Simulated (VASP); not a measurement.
Here is a VASP 6.6.1 calculation.

The input INCAR:

```
PREC = Accurate
ENCUT = 420
EDIFF = 1E-6
ISMEAR = 0
SIGMA = 0.1
LREAL = False
LASPH = True
NELM = 120
ALGO = Normal
ISIF = 2
LWAVE = False
LCHARG = True
LDIPOL = True
IDIPOL = 3
DIPOL = 0.5 0.5 0.500
GGA = PE
LELF = True
LVHAR = True
LVACPOTAV = True
NBANDS = 44
GGA_COMPAT = False
NELMDL = -8
```

KPOINTS

```
regular mesh
0
Gamma
  10 10 1
```

The input POSCAR:

```
HfB
1.0
    3.4180103421      0.0000000000      0.0000000000
    0.0000000000      3.4180103421      0.0000000000
    0.0000000000      0.0000000000     24.6675931642
Hf B
5 5
Direct
    0.0000000000      0.0000000000      0.3058691257
    0.5000000000      0.5000000000      0.4016555440
    0.0000000000      0.0000000000      0.5000000003
    0.5000000000      0.5000000000      0.5983444565
    0.0000000000      0.0000000000      0.6941308718
    0.5000000000      0.5000000000      0.3043400481
    0.0000000000      0.0000000000      0.4030561495
    0.5000000000      0.5000000000      0.4999999991
    0.0000000000      0.0000000000      0.5969438501
    0.5000000000      0.5000000000      0.6956599549
```

Potentials or basis: VASP PAW PBE potentials, release 64 (Hf_pv, B).

The run is started by

```bash
$ cat potpaw_PBE.64/Hf_pv/POTCAR potpaw_PBE.64/B/POTCAR > POTCAR
$ mpirun -np 1 vasp_std > vasp.out
```

Q: Predict the largest force.

A: 0.022 eV/Å.

Q: What does it give for the band gap on the k mesh?

A: Zero (an odd number of electrons rules out a gap without spin polarisation).

Forces in eV/Å, atoms in the order of the input:
```
Hf   0.000  0.000  0.022
Hf   0.000  0.000 -0.010
Hf   0.000  0.000  0.000
Hf   0.000  0.000  0.010
Hf   0.000  0.000 -0.022
B    0.000  0.000 -0.008
B    0.000  0.000 -0.020
B    0.000  0.000  0.000
B    0.000  0.000  0.020
B    0.000  0.000  0.008
```

Caveat: spin-orbit coupling is left out, which moves the levels of the heavy elements.

The PBE single point behind this (10 atoms in its input) needed 15 min of wall time on one MPI rank of Intel Xeon 8259CL. The host was shared, so the time is rough.
